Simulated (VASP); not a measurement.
Here is a VASP 6.6.1 calculation.

The input INCAR:

```
  PREC = Accurate
  ENCUT = 600
  EDIFF = 1E-6
  ISMEAR = 0
  SIGMA = 0.1
  LREAL = F
  LASPH = T
  NELM = 120
  ALGO = Normal
  ISIF = 2
  LWAVE = F
  LCHARG = F
  GGA = PE
  NBANDS = 44
  GGA_COMPAT = F
```

KPOINTS

```
Automatic mesh
0
Gamma
  4 4 4
```

POSCAR

```
Hf2TiO6
1.0
    0.0000000000     -3.5478165924      0.0000000000
    3.5478165924      0.0000000000      0.0000000000
   -1.7739082962      1.7739082962      7.5258617261
Hf Ti O
2 1 6
Direct
    0.3353215466      0.3353215466      0.6706430932
    0.6646784534      0.6646784534      0.3293569068
    0.0000000000      0.0000000000      0.0000000000
    0.9200861370      0.4200861370      0.8401722740
    0.2500000000      0.7500000000      0.5000000000
    0.5799138630      0.0799138630      0.1598277260
    0.7500000000      0.2500000000      0.5000000000
    0.0799138630      0.5799138630      0.1598277260
    0.4200861370      0.9200861370      0.8401722740
```

Potentials or basis: VASP PAW PBE potentials, release 64 (Hf_pv, Ti_sv, O).

The run is started by

```console
$ cat potpaw_PBE.64/Hf_pv/POTCAR potpaw_PBE.64/Ti_sv/POTCAR potpaw_PBE.64/O/POTCAR > POTCAR
$ mpirun -np 1 vasp_std > vasp.out
```

Problem. What does it give for the largest force?

Solution. 0.162 eV/Å.

Problem. Predict the band gap on the k mesh.

Solution. 1.41 eV (least direct gap 1.42 eV).

Stress tensor (GPa, compression positive):
```
-2.60  0.00  0.00
 0.00 -2.60  0.00
 0.00  0.00 -2.72
```

Caveat: the k points lie up to 0.45 Å⁻¹ apart; spin-orbit coupling is left out, which moves the levels of the heavy elements. A k mesh can miss the band edges.

Run time: the PBE single point behind this (9 atoms in its input) took 2.1 min of wall time on one MPI rank of Intel Xeon 8481C. The host was shared with other jobs, which can slow a run.
